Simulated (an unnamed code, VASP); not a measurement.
**Li3H2 in VASP and in the unnamed code**

File INCAR:

```
SYSTEM = Li3H2
PREC = Accurate
ENCUT = 600
EDIFF = 1E-6
ISMEAR = 0
SIGMA = 0.2
LREAL = .FALSE.
LASPH = .TRUE.
NELM = 100
ALGO = Normal
ISIF = 3
LWAVE = .FALSE.
LCHARG = .FALSE.
GGA = PE
IBRION = 2
NSW = 36
EDIFFG = -0.08
```

File KPOINTS:

```
regular mesh
0
G
  5 5 4
  0 0 0
```

File POSCAR:

```
Li3H2
1.0
    3.6697364200      0.0000000000      0.0000000000
   -1.3464597100      3.4456474800      0.0000000000
   -1.2320515800     -0.9331858000      4.6824969000
Li H
3 2
Direct
    0.3900911300      0.6731453000      0.5039580700
    0.6355458500      0.1015313000      0.2705181400
    0.9647841500      0.9130399300      0.9306450100
    0.0423702100      0.3039348500      0.7840947600
    0.2357811600      0.1861389500      0.3005978700
```

Input for the unnamed code:

```yaml
crystal:
  lattice:
    - [3.66973642, 0.0, 0.0]
    - [-1.34645971, 3.44564748, 0.0]
    - [-1.23205158, -0.9331858, 4.6824969]
  atoms:
    - { symbol: Li, position: [0.39009113, 0.6731453, 0.50395807] }
    - { symbol: Li, position: [0.63554585, 0.1015313, 0.27051814] }
    - { symbol: Li, position: [0.96478415, 0.91303993, 0.93064501] }
    - { symbol: H, position: [0.04237021, 0.30393485, 0.78409476] }
    - { symbol: H, position: [0.23578116, 0.18613895, 0.30059787] }
basis:
  ecutwfc: 420
kpoints:
  mp_grid: { grid: [5, 5, 4] }
hamiltonian:
  xc: pbe
scf:
  occupations: { method: gaussian, width: 0.2 }
  lower_state_search: "off"
output:
  forces: true
  stress: true
  eigenvalues: true
relax:
  adjacent_minimum: "off"
  f_tol: 0.08
  max_steps: 16
  cell: { stress_tol: 0.8 }
```

Alike in both runs: task relaxation of cell and atoms; functional PBE; k mesh 5 × 5 × 4; occupations gaussian, width 0.2 eV; no spin polarisation.

|  | VASP | unnamed code |
| --- | --- | --- |
| version | VASP 6.6.1 | unnamed code |
| potentials or method | VASP PAW PBE potentials, release 64 (Li_sv, H), cutoff 600 eV | scalar-relativistic, plane waves, PAW |
| valence electrons in the cell | 11 | 11 |

|  | VASP | unnamed code | unnamed code less VASP |
| --- | --- | --- | --- |
| gap on the k mesh at the Fermi level, each at its own relaxed structure (eV) | none | none | - |
| relaxed volume (Å³/atom) | 9.85 | 10.11 | +0.255 |
| relaxed cell length with the largest relative difference (Å) | 4.064 | 4.171 | +0.1063 |

A gap of «none» marks a metal or a gap that the smearing closes.

The k mesh is coarse, so the values compare programs but aren't converged. Noted on VASP's run: the cutoff is short for stress, so the pressure is rough; the volume moved by over 15 %.

Cost of the runs:

- unnamed code: 22 s of wall time on 1 thread of an Intel Xeon 6975P-C (Granite Rapids), started by `dft run input.yaml --threads 1 --pin off --max-ram 2560MiB --backend cpu --events-out ev --progress --plain --runs-dir out`.

Each time is that of a single run on a shared host, so it is rough. The unnamed code's time covers its whole relaxation, of 14 steps. The unnamed code was a development build. These times show the scale of the cost.
